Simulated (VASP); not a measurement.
Sm2ZnTe3:

```
Sm Zn Te
1.0
     6.95072    0.00000    0.00000
    -3.47536    6.01950    0.00000
     0.00000    0.00000    4.03273
Sm Zn Te
2 1 3
Direct
  0.33333 0.66667 0.50000
  0.66667 0.33333 0.50000
  0.00000 0.00000 0.50000
  0.00000 0.50000 0.00000
  0.50000 0.00000 0.00000
  0.50000 0.50000 0.00000
```

The cell was generated, and may not be a known phase.

| Item | Value |
| --- | --- |
| Program | VASP 6.6.1 |
| Task | relaxation of cell and atoms |
| Functional | PBE |
| Potentials or basis | VASP PAW PBE potentials, release 64 (Sm_3, Zn, Te), 4f in core |
| Cutoff | 500 eV |
| k mesh | 3 × 3 × 4 |
| Occupations | gaussian, width 0.1 eV |
| Spin | no spin polarisation |

At the start: pressure 18.9 GPa; volume 28.12 Å³/atom.

How do energy, volume and symmetry change on relaxing?

Over 5 steps the energy falls by 494.2 meV/atom and the volume is 39.04 Å³/atom (+38.8 %); space group P6/mmm (No. 191, to 0.1 Å) before and after.

Step by step:
| step | energy change (eV) | largest force (eV/Å) | pressure (GPa) | volume (Å³) |
| --- | --- | --- | --- | --- |
| 1 | 0.0000 | 0.0000 | 18.87 | 168.73 |
| 2 | -1.7080 | 0.0000 | -4.53 | 263.17 |
| 3 | -2.4503 | 0.0000 | 0.26 | 220.86 |
| 4 | -2.8266 | 0.0000 | 0.08 | 227.78 |
| 5 | -2.9654 | 0.0000 | 0.01 | 234.21 |

Final structure:
```xyz
6
Lattice="8.1046 0.0000 0.0000 -4.0523 7.0188 0.0000 0.0000 0.0000 4.1173" Properties=species:S:1:pos:R:3 pbc="T T T"
Sm    0.0000    4.6792    2.0586
Sm    4.0523    2.3396    2.0586
Zn   -4.0523    7.0188    2.0586
Te   -2.0262    3.5094    0.0000
Te    0.0000    7.0188    0.0000
Te    2.0262    3.5094    0.0000
```

Caveat: the k points lie up to 0.38 Å⁻¹ apart in the final cell; the volume moved by over 15 % at a fixed basis, so the end points are rough.

Time and hardware: the PBE cell relaxation behind this (6 atoms in its input) took 3.7 min of wall time on one MPI rank of AMD EPYC 7R13 (Zen 3). Launch command: `mpirun -np 1 vasp_std > vasp.out`. The host was shared with other jobs, which can slow a run.
